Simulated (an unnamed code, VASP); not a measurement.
## One calculation of ZnCu2, two programs

INCAR

```
SYSTEM = ZnCu2
PREC = Accurate
ENCUT = 520
EDIFF = 1E-7
ISMEAR = 1
SIGMA = 0.1
LREAL = .False.
LASPH = .True.
NELM = 100
ALGO = Normal
ISIF = 2
LWAVE = .False.
LCHARG = .True.
LELF = .True.
LVHAR = .True.
NBANDS = 24
```

The input KPOINTS:

```
Automatic mesh
0
Gamma
  9 8 3
  0 0 0
```

File POSCAR:

```
ZnCu2
1.0
    2.6364394756     -0.0194022297      0.0620831283
   -1.3350276580      2.3135531186     -0.0213254244
    0.1512011652      0.0273153745      6.5321307355
Zn Cu
1 2
Direct
    0.9553100000      0.9979800000      0.0302200000
    0.3674000000      0.7276800000      0.6790100000
    0.6582300000      0.3259900000      0.3368000000
```

Input for the unnamed code:

```yaml
crystal:
  lattice:
    - [2.6364394756305445, -0.019402229676741274, 0.06208312830998577]
    - [-1.335027657999873, 2.313553118568203, -0.021325424358173556]
    - [0.15120116518864715, 0.02731537445971784, 6.532130735484737]
  atoms:
    - { symbol: Zn, position: [0.95531, 0.99798, 0.03022] }
    - { symbol: Cu, position: [0.3674, 0.72768, 0.67901] }
    - { symbol: Cu, position: [0.65823, 0.32599, 0.3368] }
basis:
  ecutwfc: 540.0
  xc_grid: 2
kpoints:
  mp_grid:
    grid: [9, 8, 3]
hamiltonian:
  xc: lda
scf:
  convergence:
    dr2_threshold: 1.0e-09
  occupations:
    method: cold
  eigensolver:
    kind: davidson
    full_accuracy: true
output:
  forces: true
  stress: true
```

Alike in both runs: task single point; functional LDA; k mesh 9 × 8 × 3; no spin polarisation.

```csv
,VASP,unnamed code
version,VASP 6.6.1,unnamed code
potentials or method,"VASP PAW LDA potentials, release 64 (Zn, Cu), cutoff 520 eV","plane waves, PAW"
occupations,"methfessel-paxton of order 1, width 0.1 eV",cold
valence electrons in the cell,34,50
```

|  | VASP | unnamed code | unnamed code less VASP |
| --- | --- | --- | --- |
| pressure (GPa) | -13.6 | -14.4 | -0.77 |
| traceless stress, the component that is largest in VASP (GPa) | -1.65 | -1.72 | -0.073 |
| rms of the force components (eV/Å) | 0.391 | 0.380 | -0.0107 |

LDA's correlation is that of Perdew and Zunger in VASP and of Perdew and Wang (1992) in the unnamed code. Atom by atom the forces differ by 0.011 eV/Å (rms over components). VASP's potentials hold 34 valence electrons a cell and the unnamed code's 50, so a difference there can come from the potentials and not from the codes. The unnamed code's warnings: stress scf threshold loose.

Cost of the runs:

- unnamed code: 23 s of wall time on 1 thread of an Intel Xeon 6975P-C (Granite Rapids).

Each time is that of a single run on a shared host, so it is rough. A time includes anything else that the run computed. The unnamed code was a development build. These times show the scale of the cost.
